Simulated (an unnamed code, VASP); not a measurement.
## One calculation of Y3Zr2F, two programs

The input INCAR:

```
SYSTEM = Y3Zr2F
PREC = Accurate ; ENCUT = 600
EDIFF = 1E-6 ; ISMEAR = 0
SIGMA = 0.1 ; LREAL = .False.
LASPH = .True. ; NELM = 80
ALGO = Normal ; ISIF = 3
LWAVE = .False. ; LCHARG = .False.
GGA = PE ; IBRION = 2
NSW = 90 ; EDIFFG = -0.04
```

File KPOINTS:

```
regular mesh
0
Gamma
  6 6 6
  0 0 0
```

File POSCAR:

```
Y3Zr2F
1.0
    2.8614642900      1.6520671800      4.6028265200
   -2.8614642900      1.6520671800      4.6028265200
    0.0000000000     -3.3041343600      4.6028265200
Y Zr F
3 2 1
Direct
    0.0000000000      0.5000000000      0.0000000000
    0.5000000000      0.0000000000      0.0000000000
    0.0000000000      0.0000000000      0.5000000000
    0.6289240100      0.6289240100      0.6289240100
    0.3710759900      0.3710759900      0.3710759900
    0.0000000000      0.0000000000      0.0000000000
```

Input for the unnamed code:

```yaml
crystal:
  lattice:
    - [2.86146429, 1.65206718, 4.60282652]
    - [-2.86146429, 1.65206718, 4.60282652]
    - [0.0, -3.30413436, 4.60282652]
  atoms:
    - { symbol: "Y", position: [0.0, 0.5, 0.0] }
    - { symbol: "Y", position: [0.5, 0.0, 0.0] }
    - { symbol: "Y", position: [0.0, 0.0, 0.5] }
    - { symbol: Zr, position: [0.62892401, 0.62892401, 0.62892401] }
    - { symbol: Zr, position: [0.37107599, 0.37107599, 0.37107599] }
    - { symbol: F, position: [0.0, 0.0, 0.0] }
basis:
  ecutwfc: 420
kpoints:
  mp_grid: { grid: [6, 6, 6] }
hamiltonian:
  xc: pbe
scf:
  occupations: { method: gaussian, width: 0.1 }
  lower_state_search: "off"
output:
  forces: true
  stress: true
  eigenvalues: true
relax:
  adjacent_minimum: "off"
  f_tol: 0.04
  max_steps: 70
  cell: { stress_tol: 0.4 }
```

Change from the starting cell: species swapped into the Zr2Al3Cr type (R-3m, No. 166).

Alike in both runs: task relaxation of cell and atoms; functional PBE; k mesh 6 × 6 × 6; occupations gaussian, width 0.1 eV; no spin polarisation.

|  | VASP | unnamed code |
| --- | --- | --- |
| version | VASP 6.6.1 | unnamed code |
| potentials or method | VASP PAW PBE potentials, release 64 (Y_sv, Zr_sv, F) | scalar-relativistic, plane waves, PAW |
| plane-wave cutoff (eV) | 600 | 420 |
| valence electrons in the cell | 64 | 64 |

The unnamed code gave:

- gap on the k mesh at the Fermi level, each at its own relaxed structure (eV): none
- relaxed volume (Å³/atom): 24.74
- relaxed length of the cell vector where the two differ most in proportion (Å): 5.385

Task: Estimate VASP's values.

Result: gap on the k mesh at the Fermi level, each at its own relaxed structure (eV): none; relaxed volume (Å³/atom): 24.58; relaxed length of the cell vector where the two differ most in proportion (Å): 5.378.

A gap of «none» marks a metal or a gap that the smearing closes.

How long it took:

- unnamed code: 270 s of wall time on 1 thread of an Intel Xeon at 2.5 GHz (Skylake/Cascade Lake), started by `dft run input.yaml --threads 1 --pin off --max-ram 2560MiB --backend cpu --events-out ev --progress --plain --runs-dir out`.

Each time is that of a single run on a host shared with other jobs, which can slow it. The unnamed code's time covers its whole relaxation, of 12 steps. The unnamed code was a development build. These times show the scale of the cost.
